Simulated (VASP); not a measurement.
# Zr2Pb3C3 (Pmmm) in VASP: notebook

The runs below take Zr2Pb3C3 through single point, with PBE.

Everything below comes from runs of VASP 6.6.1. Logs are shortened: lines on timing, memory, paths and dates and some standing lists are left out, and cuts for length are marked.

### Step 1. The cell of the first run

Symmetry: Pmmm, No. 47, orthorhombic system. Conventional cell: a = 3.630 Å, b = 4.699 Å, c = 8.618 Å, α = 90.00°, β = 90.00°, γ = 90.00°. Zr (site symmetry mm2) has 4 C at 2.28 to 2.72 Å and 1 Zr at 2.75 Å and 4 Pb at 3.06 Å within 3.1 Å. Within 3.7 Å of Pb (site symmetry mm2) lie 6 C at 2.78 to 3.16 Å and 4 Zr at 3.06 Å and 4 Pb at 3.22 to 3.63 Å. Within 3.9 Å of Pb (site symmetry mmm) lie 4 C at 2.97 Å and 6 Pb at 3.22 to 3.63 Å and 4 Zr at 3.45 Å. C (site symmetry mmm) has 4 Zr at 2.28 Å and 4 C at 2.97 Å within 3.0 Å. Within 3.8 Å of C (site symmetry mmm) lie 8 Pb at 2.85 to 2.97 Å and 2 C at 3.63 Å and 4 Zr at 3.76 Å. Within 3.7 Å of C (site symmetry mmm) lie 4 Zr at 2.72 Å and 4 Pb at 2.78 Å and 6 C at 2.97 to 3.63 Å.

The cell was generated, and may not be a known phase.

### Step 2. Single point, PBE

INCAR reads:

```
ALGO = Normal
EDIFF = 1E-6
ENCUT = 600
GGA = PE
GGA_COMPAT = F
ISIF = 2
ISMEAR = 0
LASPH = T
LCHARG = F
LREAL = F
LWAVE = F
NBANDS = 49
NELM = 120
PREC = Accurate
SIGMA = 0.2
```

KPOINTS reads:

```
k-points
0
Gamma
  4 4 2
```

POSCAR reads:

```
Zr2Pb3C3
1.0
    3.6303737977      0.0000000000      0.0000000000
    0.0000000000      4.6990352009      0.0000000000
    0.0000000000      0.0000000000      8.6182234167
Zr Pb C
2 3 3
Direct
    0.0000000000      0.0000000000      0.1597353321
    0.0000000000      0.0000000000      0.8402646679
    0.5000000000      0.5000000000      0.2449666857
    0.5000000000      0.5000000000      0.7550333143
    0.5000000000      0.0000000000      0.5000000000
    0.5000000000      0.0000000000      0.0000000000
    0.0000000000      0.5000000000      0.5000000000
    0.0000000000      0.5000000000      0.0000000000
```

Potentials or basis: VASP PAW PBE potentials, release 64 (Zr_sv, Pb_d, C).

Launch:

```sh
$ cat potpaw_PBE.64/Zr_sv/POTCAR potpaw_PBE.64/Pb_d/POTCAR potpaw_PBE.64/C/POTCAR > POTCAR
$ mpirun -np 1 vasp_std > vasp.out
```

OUTCAR:

```text
EDIFF = 1E-6
   ENCUT = 600
   GGA = PE
   ISIF = 2
   ISMEAR = 0
   LASPH = T
   LREAL = F
   NELM = 120
   PREC = Accurate

 ion  position               nearest neighbor table
   1  0.000  0.000  0.160-   6 2.28   6 2.28   8 2.72   8 2.72   2 2.75   3 3.06   3 3.06   3 3.06
                             3 3.06   5 3.45   5 3.45
   2  0.000  0.000  0.840-   6 2.28   6 2.28   8 2.72   8 2.72   1 2.75   4 3.06   4 3.06   4 3.06
                             4 3.06   5 3.45   5 3.45
   3  0.500  0.500  0.245-   8 2.78   8 2.78   7 2.85   7 2.85   1 3.06   1 3.06   1 3.06   1 3.06
                             5 3.22   5 3.22
   4  0.500  0.500  0.755-   8 2.78   8 2.78   7 2.85   7 2.85   2 3.06   2 3.06   2 3.06   2 3.06
                             5 3.22   5 3.22
   5  0.500  0.000  0.500-   7 2.97   7 2.97   7 2.97   7 2.97   4 3.22   4 3.22   3 3.22   3 3.22
                             1 3.45   2 3.45   1 3.45   2 3.45
   6  0.500  0.000  0.000-   1 2.28   2 2.28   1 2.28   2 2.28
   7  0.000  0.500  0.500-   3 2.85   4 2.85   3 2.85   4 2.85   5 2.97   5 2.97   5 2.97   5 2.97

   8  0.000  0.500  0.000-   1 2.72   2 2.72   1 2.72   2 2.72   3 2.78   4 2.78   3 2.78   4 2.78

  LATTYP: Found a simple orthorhombic cell.
 ALAT       =     3.6303737977
 B/A-ratio  =     1.2943667685
 C/A-ratio  =     2.3739217769

  Lattice vectors:

 A1 = (   3.6303737977,   0.0000000000,   0.0000000000)
 A2 = (   0.0000000000,   4.6990352009,   0.0000000000)
 A3 = (   0.0000000000,   0.0000000000,   8.6182234167)

Analysis of symmetry for initial positions (statically):
=====================================================================
 Subroutine PRICEL returns:
 Original cell was already a primitive cell.

 Routine SETGRP: Setting up the symmetry group for a
 simple orthorhombic supercell.

 Subroutine GETGRP returns: Found  8 space group operations
 (whereof  8 operations were pure point group operations)
 out of a pool of  8 trial point group operations.

The static configuration has the point symmetry D_2h.

Analysis of symmetry for dynamics (positions and initial velocities):
=====================================================================
 Subroutine PRICEL returns:
 Original cell was already a primitive cell.

 Routine SETGRP: Setting up the symmetry group for a
 simple orthorhombic supercell.

 Subroutine GETGRP returns: Found  8 space group operations
 (whereof  8 operations were pure point group operations)
 out of a pool of  8 trial point group operations.

The dynamic configuration has the point symmetry D_2h.

 Subroutine INISYM returns: Found  8 space group operations
 (whereof  8 operations are pure point group operations),
 and found     1 'primitive' translations

----------------------------------------------------------------------------------------

                                     Primitive cell

  volume of cell :     147.0205

  direct lattice vectors                    reciprocal lattice vectors
     3.630373798  0.000000000  0.000000000     0.275453729  0.000000000  0.000000000
     0.000000000  4.699035201  0.000000000     0.000000000  0.212809642  0.000000000
     0.000000000  0.000000000  8.618223417     0.000000000  0.000000000  0.116033195

  length of vectors
     3.630373798  4.699035201  8.618223417     0.275453729  0.212809642  0.116033195

  position of ions in fractional coordinates (direct lattice)
     0.000000000  0.000000000  0.159735332
     0.000000000  0.000000000  0.840264668
     0.500000000  0.500000000  0.244966686
     0.500000000  0.500000000  0.755033314
     0.500000000  0.000000000  0.500000000
     0.500000000  0.000000000  0.000000000
     0.000000000  0.500000000  0.500000000
     0.000000000  0.500000000  0.000000000

  ion indices of the primitive-cell ions
   primitive index   ion index
                 1           1
                 2           2
                 3           3
                 4           4
                 5           5
                 6           6
                 7           7
                 8           8

----------------------------------------------------------------------------------------

 KPOINTS: k-points

Automatic generation of k-mesh.
 Grid dimensions read from file:
 generate k-points for:    4    4    2

 Generating k-lattice:

  Cartesian coordinates                     Fractional coordinates (reciprocal lattice)
     0.068863432  0.000000000  0.000000000     0.250000000  0.000000000  0.000000000
     0.000000000  0.053202411  0.000000000     0.000000000  0.250000000  0.000000000
     0.000000000  0.000000000  0.058016598     0.000000000  0.000000000  0.500000000

  Length of vectors
     0.068863432  0.053202411  0.058016598

  Shift w.r.t. Gamma in fractional coordinates (k-lattice)
     0.000000000  0.000000000  0.000000000

 Subroutine IBZKPT returns following result:
 ===========================================

 Found     18 irreducible k-points:

 Following reciprocal coordinates:
            Coordinates               Weight
  0.000000  0.000000  0.000000      1.000000
  0.250000  0.000000  0.000000      2.000000
  0.500000  0.000000  0.000000      1.000000
  0.000000  0.250000  0.000000      2.000000
  0.250000  0.250000  0.000000      4.000000
  0.500000  0.250000  0.000000      2.000000
[... 10 lines left out ...]
  0.250000  0.500000  0.500000      2.000000
  0.500000  0.500000  0.500000      1.000000
   k-points           NKPTS =     18   k-points in BZ     NKDIM =     18   number of bands    NBANDS=     49
   number of dos      NEDOS =    301   number of ions     NIONS =      8
   total plane-waves  NPLWV =  84000
   dimension x,y,z NGX =    30 NGY =   40 NGZ =   70
   dimension x,y,z NGXF=    60 NGYF=   80 NGZF=  140
   ions per type =               2   3   3
   NGX,Y,Z   is equivalent  to a cutoff of  13.74, 14.15, 13.50 a.u.
   NGXF,Y,Z  is equivalent  to a cutoff of  27.48, 28.30, 27.01 a.u.
 SYSTEM =  unknown system
   PREC   = accura    normal or accurate (medium, high low for compatibility)
   ISTART =      0    job   : 0-new  1-cont  2-samecut
   ICHARG =      2    charge: 1-file 2-atom 10-const
   ISPIN  =      1    spin polarized calculation?
   LNONCOLLINEAR =      F non collinear calculations
   LSORBIT =      F    spin-orbit coupling
   LASPH  =      T    aspherical Exc in radial PAW
   ENCUT  =  600.0 eV  44.10 Ry    6.64 a.u.   7.25  9.39 17.21*2*pi/ulx,y,z
   NELM   =    120;   NELMIN=  2; NELMDL= -5     # of ELM steps
   EDIFF  = 0.1E-05   stopping-criterion for ELM
   LREAL  =      F    real-space projection
[... 7 lines left out ...]
   TEBEG  =    0.0;   TEEND  =   0.0 temperature during run
   PSTRESS=    0.0 pullay stress
   NELECT =      78.0000    total number of electrons
   NUPDOWN=      -1.0000    fix difference up-down
   EMIN   =  10.00;   EMAX   =-10.00  energy-range for DOS
   EFERMI =   0.00;   METHOD = LEGACY
   ISMEAR =     0;   SIGMA  =   0.20  broadening in eV -4-tet -1-fermi 0-gaus
   EFERMI_NEDOS =   21; number of points for ismear=-14 and -15
   IALGO  =     38    algorithm
   IMIX   =      4    mixing-type and parameters
     AMIX     =   0.40;   BMIX     =  1.00
     AMIX_MAG =   1.60;   BMIX_MAG =  1.00
  volume/ion in A,a.u.               =      18.38       124.02
  Fermi-wavevector in a.u.,A,eV,Ry     =   1.325299  2.504451 23.897499  1.756417
  Thomas-Fermi vector in A             =   2.454770
   LORBIT       =      0    0 simple, 1 ext, 2 COOP (PROOUT), +10 PAW based schemes
   GGA     = PE    functional components
   LHFCALC =     F    Hartree Fock is set to
   AEXX    =    0.0000 exact exchange contribution
   IVDW    =     0    specifies the selected vdW correction
   LEPSILON=     F    determine dielectric tensor
   LRPA    =     F    only Hartree local field effects (RPA)
 non-spin polarized calculation
 Gauss-broadening in eV      SIGMA  =   0.20
  energy-cutoff  :      600.00
  volume of cell :      147.02
 maximum number of plane-waves:      4934
 NGX is ok and might be reduce to    30

 number of electron      78.0000000 magnetization

 Free energy of the ion-electron system (eV)
  ---------------------------------------------------
  ext. energy  EPLUGINS =         0.00000000
  ---------------------------------------------------
  free energy    TOTEN  =       -47.22894661 eV

  energy without entropy =      -47.15759031  energy(sigma->0) =      -47.19326846

 E-fermi :   8.3555     XC(G=0): -11.1796

 val. band max:        8.3480614433   @ k =   0.5000   0.0000   0.0000
 cond. band min:       8.4179470024   @ k =   0.0000   0.0000   0.5000
 fundamental gap:      0.0698855591
 Fermi energy:         8.3554673490

 k-point     1 :       0.0000    0.0000    0.0000
  band No.  band energies     occupation
      1     -40.6669      2.00000
      2     -40.5437      2.00000
      3     -19.1791      2.00000
      4     -18.8521      2.00000
      5     -18.7328      2.00000
      6     -18.6177      2.00000
[... 41 lines left out ...]
     48      11.8414      0.00000
     49      12.4336      0.00000

 k-point     2 :       0.2500    0.0000    0.0000
  band No.  band energies     occupation
      1     -40.6611      2.00000
      2     -40.5381      2.00000
      3     -19.1620      2.00000
      4     -18.8449      2.00000
      5     -18.7336      2.00000
      6     -18.7277      2.00000
[... 41 lines left out ...]
     48      12.0306      0.00000
     49      12.0531      0.00000

 k-point     3 :       0.5000    0.0000    0.0000
  band No.  band energies     occupation
      1     -40.6553      2.00000
      2     -40.5325      2.00000
      3     -19.1439      2.00000
      4     -18.8473      2.00000
      5     -18.8377      2.00000
      6     -18.7227      2.00000
[... 769 lines left out ...]
     48      12.2975      0.00000
     49      12.4306      0.00000

 k-point    18 :       0.5000    0.5000    0.5000
  band No.  band energies     occupation
      1     -40.6551      2.00000
      2     -40.5323      2.00000
      3     -19.1436      2.00000
      4     -18.8459      2.00000
      5     -18.8396      2.00000
      6     -18.7269      2.00000
[... 41 lines left out ...]
     48      12.1461      0.00000
     49      12.3347      0.00000

------------------------ aborting loop because EDIFF is reached ----------------------------------------

  FORCE on cell =-STRESS in cart. coord.  units (eV):
  Direction    XX          YY          ZZ          XY          YZ          ZX
  --------------------------------------------------------------------------------------
  -------------------------------------------------------------------------------------
  Total       -0.1219446      0.1556902     -0.0495086     -0.0000000      0.0000000      0.0000000
  in kB       -1.3289097      1.6966574     -0.5395279     -0.0000000      0.0000000      0.0000000
  external PRESSURE =      -0.0572600 kB  Pullay stress =       0.0000000 kB

 VOLUME and BASIS-vectors are now :
 -----------------------------------------------------------------------------
  energy-cutoff  :      600.00
  volume of cell :      147.02
      direct lattice vectors                 reciprocal lattice vectors
     3.630373798  0.000000000  0.000000000     0.275453729  0.000000000  0.000000000
     0.000000000  4.699035201  0.000000000     0.000000000  0.212809642  0.000000000
     0.000000000  0.000000000  8.618223417     0.000000000  0.000000000  0.116033195

 POSITION                                       TOTAL-FORCE (eV/Angst)
 -----------------------------------------------------------------------------------
      0.00000      0.00000      1.37663         0.000000      0.000000      0.030899
      0.00000      0.00000      7.24159        -0.000000      0.000000     -0.030899
      1.81519      2.34952      2.11118         0.000000     -0.000000      0.003449
      1.81519      2.34952      6.50705         0.000000      0.000000     -0.003449
      1.81519      0.00000      4.30911         0.000000      0.000000      0.000000
      1.81519      0.00000      0.00000         0.000000      0.000000      0.000000
      0.00000      2.34952      4.30911         0.000000      0.000000      0.000000
      0.00000      2.34952      0.00000         0.000000      0.000000      0.000000
 -----------------------------------------------------------------------------------
    total drift:                                0.000000      0.000000      0.000000

  FREE ENERGIE OF THE ION-ELECTRON SYSTEM (eV)
  ---------------------------------------------------
  free  energy   TOTEN  =       -47.2289466149 eV

  energy  without entropy=      -47.1575903096  energy(sigma->0) =      -47.19326846
```

Wall time 7.8 min (1 thread of Intel Xeon 8259CL, shared host); peak memory 0.36 GiB.

What came out:

```
Free energy            : -47.2289 eV
Pressure               : 0.0 GPa
Largest force          : 0.031 eV/Å
Band gap on the k mesh : zero (bands 39 and 40 overlap by 1.16 eV)
```

Forces on the atoms (eV/Å):
```
Zr   0.000  0.000  0.031
Zr   0.000  0.000 -0.031
Pb   0.000  0.000  0.003
Pb   0.000  0.000 -0.003
Pb   0.000  0.000  0.000
C    0.000  0.000  0.000
C    0.000  0.000  0.000
C    0.000  0.000  0.000
```

Caveat: the k points lie up to 0.43 Å⁻¹ apart, too coarse for converged energies and pressures of a metal; spin-orbit coupling is left out, which moves the levels of the heavy elements.

[end of part 1 of 2]

The gap in the log of VASP goes by the Fermi energy; the results here count the filled bands.